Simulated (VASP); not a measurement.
# F (Fm-3m) in VASP: further runs

F is run at these levels: PBE; tasks: electric field gradients.

Program: VASP 6.6.1. These are calculated values, not measurements. Logs are shortened: lines on timing, memory, paths and dates and some standing lists are left out, and cuts for length are marked.

## 1. The cell of the first run

It takes space group Fm-3m (No. 225, cubic). The conventional cell has a = 3.388 Å, b = 3.388 Å, c = 3.388 Å, α = 90.00°, β = 90.00°, γ = 90.00°. Within 3.2 Å of F (site symmetry m-3m) lie 12 F at 2.40 Å.

## 2. Electric field gradients, PBE (volume scaled by 0.96)

Input file INCAR:

```
SYSTEM = F
PREC = Accurate
ENCUT = 520
EDIFF = 1E-8
ISMEAR = -1
SIGMA = 0.05
LREAL = .FALSE.
LASPH = .TRUE.
NELM = 60
ALGO = Normal
ISIF = 2
LWAVE = .FALSE.
LCHARG = .FALSE.
GGA = PE
LEFG = .TRUE.
NBANDS = 10
```

Input file KPOINTS:

```
Automatic mesh
0
G
  16 16 16
  0 0 0
```

Input file POSCAR:

```
F
1.0
    0.0000000000      1.6940782542      1.6940782542
    1.6940782542      0.0000000000      1.6940782542
    1.6940782542      1.6940782542      0.0000000000
F
1
Direct
    0.0000000000      0.0000000000      0.0000000000
```

Potentials or basis: VASP PAW PBE potentials, release 64 (F).

Run with:

```sh
cat potpaw_PBE.64/F/POTCAR > POTCAR
mpirun -np 1 vasp_std > vasp.out
```

OUTCAR:

```text
SYSTEM = F
   PREC = Accurate
   ENCUT = 520
   EDIFF = 1E-8
   ISMEAR = -1
   LREAL = .FALSE.
   LASPH = .TRUE.
   NELM = 60
   ISIF = 2
   GGA = PE

 ion  position               nearest neighbor table
   1  0.000  0.000  0.000-

  LATTYP: Found a face centered cubic cell.
 ALAT       =     3.3881565084

  Lattice vectors:

 A1 = (   0.0000000000,   1.6940782542,   1.6940782542)
 A2 = (   1.6940782542,   0.0000000000,   1.6940782542)
 A3 = (   1.6940782542,   1.6940782542,   0.0000000000)

Analysis of symmetry for initial positions (statically):
=====================================================================
 Subroutine PRICEL returns:
 Original cell was already a primitive cell.

 Routine SETGRP: Setting up the symmetry group for a
 face centered cubic supercell.

 Subroutine GETGRP returns: Found 48 space group operations
 (whereof 48 operations were pure point group operations)
 out of a pool of 48 trial point group operations.

The static configuration has the point symmetry O_h .

Analysis of symmetry for dynamics (positions and initial velocities):
=====================================================================
 Subroutine PRICEL returns:
 Original cell was already a primitive cell.

 Routine SETGRP: Setting up the symmetry group for a
 face centered cubic supercell.

 Subroutine GETGRP returns: Found 48 space group operations
 (whereof 48 operations were pure point group operations)
 out of a pool of 48 trial point group operations.

The dynamic configuration has the point symmetry O_h .

 Subroutine INISYM returns: Found 48 space group operations
 (whereof 48 operations are pure point group operations),
 and found     1 'primitive' translations

----------------------------------------------------------------------------------------

                                     Primitive cell

  volume of cell :       9.7237

  direct lattice vectors                    reciprocal lattice vectors
     0.000000000  1.694078254  1.694078254    -0.295145752  0.295145752  0.295145752
     1.694078254  0.000000000  1.694078254     0.295145752 -0.295145752  0.295145752
     1.694078254  1.694078254  0.000000000     0.295145752  0.295145752 -0.295145752

  length of vectors
     2.395788443  2.395788443  2.395788443     0.511207438  0.511207438  0.511207438

  position of ions in fractional coordinates (direct lattice)
     0.000000000  0.000000000  0.000000000

  ion indices of the primitive-cell ions
   primitive index   ion index
                 1           1

----------------------------------------------------------------------------------------

 KPOINTS: Automatic mesh

Automatic generation of k-mesh.
 Grid dimensions read from file:
 generate k-points for:   16   16   16

 Generating k-lattice:

  Cartesian coordinates                     Fractional coordinates (reciprocal lattice)
    -0.018446609  0.018446609  0.018446609     0.062500000  0.000000000  0.000000000
     0.018446609 -0.018446609  0.018446609     0.000000000  0.062500000  0.000000000
     0.018446609  0.018446609 -0.018446609     0.000000000  0.000000000  0.062500000

  Length of vectors
     0.031950465  0.031950465  0.031950465

  Shift w.r.t. Gamma in fractional coordinates (k-lattice)
     0.000000000  0.000000000  0.000000000

 Subroutine IBZKPT returns following result:
 ===========================================

 Found    145 irreducible k-points:

 Following reciprocal coordinates:
            Coordinates               Weight
  0.000000  0.000000  0.000000      1.000000
  0.062500  0.000000  0.000000      8.000000
  0.125000  0.000000  0.000000      8.000000
  0.187500  0.000000  0.000000      8.000000
  0.250000  0.000000  0.000000      8.000000
  0.312500  0.000000  0.000000      8.000000
[... 16 lines left out ...]
 -0.125000  0.062500  0.000000     24.000000
 -0.062500  0.062500  0.000000     12.000000
 [... further k-points ...]
   k-points           NKPTS =    145   k-points in BZ     NKDIM =    145   number of bands    NBANDS=     10
   number of dos      NEDOS =    301   number of ions     NIONS =      1
   total plane-waves  NPLWV =   5832
   dimension x,y,z NGX =    18 NGY =   18 NGZ =   18
   dimension x,y,z NGXF=    36 NGYF=   36 NGZF=   36
   ions per type =               1
   NGX,Y,Z   is equivalent  to a cutoff of  12.49, 12.49, 12.49 a.u.
   NGXF,Y,Z  is equivalent  to a cutoff of  24.98, 24.98, 24.98 a.u.
 SYSTEM =  F
   PREC   = accura    normal or accurate (medium, high low for compatibility)
   ISTART =      0    job   : 0-new  1-cont  2-samecut
   ICHARG =      2    charge: 1-file 2-atom 10-const
   ISPIN  =      1    spin polarized calculation?
   LNONCOLLINEAR =      F non collinear calculations
   LSORBIT =      F    spin-orbit coupling
   LASPH  =      T    aspherical Exc in radial PAW
   ENCUT  =  520.0 eV  38.22 Ry    6.18 a.u.   4.45  4.45  4.45*2*pi/ulx,y,z
   NELM   =     60;   NELMIN=  2; NELMDL= -5     # of ELM steps
   EDIFF  = 0.1E-07   stopping-criterion for ELM
   LREAL  =      F    real-space projection
   EDIFFG = 0.1E-06   stopping-criterion for IOM
   NSW    =      0    number of steps for IOM
   IBRION =     -1    ionic relax: 0-MD 1-quasi-New 2-CG
   NFREE  =      0    steps in history (QN), initial steepest desc. (CG)
   ISIF   =      2    stress and relaxation
   ISYM   =      2    0-nonsym 1-usesym 2-fastsym
   POTIM  = 0.5000    time-step for ionic-motion
   TEBEG  =    0.0;   TEEND  =   0.0 temperature during run
   PSTRESS=    0.0 pullay stress
   NELECT =       7.0000    total number of electrons
   NUPDOWN=      -1.0000    fix difference up-down
   EMIN   =  10.00;   EMAX   =-10.00  energy-range for DOS
   EFERMI =   0.00;   METHOD = LEGACY
   ISMEAR =    -1;   SIGMA  =   0.05  broadening in eV -4-tet -1-fermi 0-gaus
   EFERMI_NEDOS =   21; number of points for ismear=-14 and -15
   IALGO  =     38    algorithm
   IMIX   =      4    mixing-type and parameters
     AMIX     =   0.40;   BMIX     =  1.00
     AMIX_MAG =   1.60;   BMIX_MAG =  1.00
  volume/ion in A,a.u.               =       9.72        65.62
  Fermi-wavevector in a.u.,A,eV,Ry     =   1.467227  2.772657 29.290020  2.152756
  Thomas-Fermi vector in A             =   2.582870
   LORBIT       =      0    0 simple, 1 ext, 2 COOP (PROOUT), +10 PAW based schemes
   GGA     = PE    functional components
   LHFCALC =     F    Hartree Fock is set to
   AEXX    =    0.0000 exact exchange contribution
   IVDW    =     0    specifies the selected vdW correction
   LEPSILON=     F    determine dielectric tensor
   LRPA    =     F    only Hartree local field effects (RPA)
 non-spin polarized calculation
  energy-cutoff  :      520.00
  volume of cell :        9.72
 maximum number of plane-waves:       274
 NGX is ok and might be reduce to    18
   NGX =  9   NGY =  9   NGZ =  9

 number of electron       7.0000014 magnetization

 Free energy of the ion-electron system (eV)
  ---------------------------------------------------
  ext. energy  EPLUGINS =         0.00000000
  ---------------------------------------------------
  free energy    TOTEN  =        -0.77632396 eV

  energy without entropy =       -0.75457002  energy(sigma->0) =       -0.76544699

 E-fermi :  -3.1556     XC(G=0): -10.5289

 val. band max:       -3.1569351112   @ k =   0.3750   0.1250   0.0000
 cond. band min:      -3.1528001293   @ k =  -0.3750   0.0625   0.0000
 fundamental gap:      0.0041349819
 Fermi energy:        -3.1556469130

 k-point     1 :       0.0000    0.0000    0.0000
  band No.  band energies     occupation
      1     -25.0455      2.00000
      2      -2.5873      0.00002
      3      -2.5873      0.00002
      4      -2.5873      0.00002
      5      10.9755      0.00000
      6      32.5309      0.00000
      7      32.5309      0.00000
      8      32.5309      0.00000
      9      36.5873      0.00000
     10      42.9732      0.00000

 k-point     2 :       0.0625    0.0000    0.0000
  band No.  band energies     occupation
      1     -24.9895      2.00000
      2      -2.7918      0.00138
      3      -2.6046      0.00003
      4      -2.6046      0.00003
      5      11.1993      0.00000
      6      31.0606      0.00000
      7      32.6082      0.00000
      8      32.6082      0.00000
      9      38.0218      0.00000
     10      40.9344      0.00000

 k-point     3 :       0.1250    0.0000    0.0000
  band No.  band energies     occupation
      1     -24.8244      2.00000
      2      -3.3537      1.96263
      3      -2.6530      0.00009
      4      -2.6530      0.00009
      5      11.8226      0.00000
      6      28.7099      0.00000
      7      32.7458      0.00000
      8      32.7458      0.00000
      9      38.7930      0.00000
     10      39.3842      0.00000

 k-point     4 :       0.1875    0.0000    0.0000
  band No.  band energies     occupation
      1     -24.5678      2.00000
      2      -4.1521      2.00000
      3      -2.7244      0.00036
      4      -2.7244      0.00036
      5      12.7310      0.00000
      6      26.4598      0.00000
      7      32.6720      0.00000
      8      32.6720      0.00000
      9      37.6440      0.00000
     10      38.7081      0.00000

 k-point     5 :       0.2500    0.0000    0.0000
  band No.  band energies     occupation
      1     -24.2486      2.00000
      2      -5.0490      2.00000
      3      -2.8071      0.00188
      4      -2.8071      0.00188
      5      13.8017      0.00000
      6      24.4499      0.00000
      7      32.2013      0.00000
      8      32.2013      0.00000
      9      36.5139      0.00000
     10      39.0859      0.00000

 k-point     6 :       0.3125    0.0000    0.0000
  band No.  band energies     occupation
      1     -23.9087      2.00000
      2      -5.9157      2.00000
      3      -2.8883      0.00948
      4      -2.8883      0.00948
      5      14.9340      0.00000
      6      22.6966      0.00000
      7      31.5290      0.00000
      8      31.5290      0.00000
      9      35.7133      0.00000
     10      40.2747      0.00000
[... 183 lines left out ...]
 k-point    21 :      -0.2500    0.0625    0.0000
  band No.  band energies     occupation
      1     -24.0963      2.00000
      2      -5.3450      2.00000
      3      -3.0249      0.13648
      4      -2.7826      0.00115
      5      14.3095      0.00000
      6      23.8510      0.00000
      7      30.3899      0.00000
      8      32.3982      0.00000
      9      37.7169      0.00000
     10      37.8091      0.00000

 k-point    22 :      -0.1875    0.0625    0.0000
  band No.  band energies     occupation
      1     -24.4233      2.00000
      2      -4.4803      2.00000
      3      -2.9242      0.01934
      4      -2.6995      0.00022
      5      13.2229      0.00000
      6      25.7063      0.00000
      7      31.0928      0.00000
      8      33.1776      0.00000
      9      36.8611      0.00000
     10      38.2702      0.00000

 k-point    23 :      -0.1250    0.0625    0.0000
  band No.  band energies     occupation
      1     -24.7007      2.00000
      2      -3.6772      1.99994
      3      -2.8138      0.00214
      4      -2.6358      0.00006
      5      12.2674      0.00000
      6      27.7248      0.00000
      7      31.7392      0.00000
      8      33.3057      0.00000
      9      37.2362      0.00000
     10      38.8249      0.00000

 k-point    24 :      -0.0625    0.0625    0.0000
  band No.  band energies     occupation
      1     -24.8966      2.00000
      2      -3.0750      0.33212
      3      -2.7009      0.00022
      4      -2.6022      0.00003
      5      11.5546      0.00000
      6      29.7099      0.00000
      7      32.2388      0.00000
      8      32.9310      0.00000
      9      38.7910      0.00000
     10      39.4889      0.00000

 [... further k-points ...]
[... 5 lines left out ...]
  --------------------------------------------------------------------------------------
  -------------------------------------------------------------------------------------
  Total        0.1003707      0.1003707      0.1003707     -0.0000000     -0.0000000      0.0000000
  in kB       16.5381590     16.5381590     16.5381590     -0.0000000     -0.0000000      0.0000000
  external PRESSURE =      16.5381590 kB  Pullay stress =       0.0000000 kB

 VOLUME and BASIS-vectors are now :
 -----------------------------------------------------------------------------
  energy-cutoff  :      520.00
  volume of cell :        9.72
      direct lattice vectors                 reciprocal lattice vectors
     0.000000000  1.694078254  1.694078254    -0.295145752  0.295145752  0.295145752
     1.694078254  0.000000000  1.694078254     0.295145752 -0.295145752  0.295145752
     1.694078254  1.694078254  0.000000000     0.295145752  0.295145752 -0.295145752

 POSITION                                       TOTAL-FORCE (eV/Angst)
 -----------------------------------------------------------------------------------
      0.00000      0.00000      0.00000         0.000000      0.000000      0.000000
 -----------------------------------------------------------------------------------
    total drift:                                0.000000     -0.000000     -0.000000

  FREE ENERGIE OF THE ION-ELECTRON SYSTEM (eV)
  ---------------------------------------------------
  free  energy   TOTEN  =        -0.7763239566 eV

  energy  without entropy=       -0.7545700156  energy(sigma->0) =       -0.76544699

 Electric field gradients (V/A^2)
---------------------------------------------------------------------
 ion       V_xx      V_yy      V_zz      V_xy      V_xz      V_yz
---------------------------------------------------------------------
   1      -0.000    -0.000    -0.000     0.003     0.003     0.003
---------------------------------------------------------------------

 Electric field gradients after diagonalization (V/A^2)
 (convention: |V_zz| > |V_xx| > |V_yy|)
----------------------------------------------------------------------
 ion       V_xx      V_yy      V_zz     asymmetry (V_yy - V_xx)/ V_zz
----------------------------------------------------------------------
   1      -0.003    -0.003     0.007       0.000
----------------------------------------------------------------------

           NMR quadrupolar parameters

 Cq : quadrupolar parameter    Cq=e*Q*V_zz/h
 eta: asymmetry parameters     (V_yy - V_xx)/ V_zz
 Q  : nuclear electric quadrupole moment in mb (millibarn)
----------------------------------------------------------------------
 ion       Cq(MHz)       eta       Q (mb)
----------------------------------------------------------------------
   1       0.000       0.000       1.000
----------------------------------------------------------------------
```

Wall time 19 s (1 thread of Intel Xeon 6975P-C, shared host); peak memory 0.12 GiB.

What came out:

```yaml
Free_energy: -0.7763 eV
Pressure: 1.7 GPa
```

Levels at points of the mesh, in eV from the Fermi level:
| k point | band 2 | band 3 | band 4 | band 5 | band 6 | band 7 |
| --- | --- | --- | --- | --- | --- | --- |
| (0.00, 0.00, 0.00) | 0.57 | 0.57 | 0.57 | 14.13 | 35.69 | 35.69 |
| (0.50, 0.00, 0.00) | -4.13 | 0.14 | 0.14 | 20.94 | 22.34 | 33.54 |
| (0.50, 0.50, 0.00) | -3.55 | -0.81 | -0.81 | 19.19 | 24.55 | 25.95 |

Caveat: without QUAD_EFG the Cq values of the log hold for a quadrupole moment of 1 mb, not for the nuclei; an odd number of electrons without spin polarisation forces a metal; a magnetic or distorted state may lie lower.

[end of part 1 of 2]
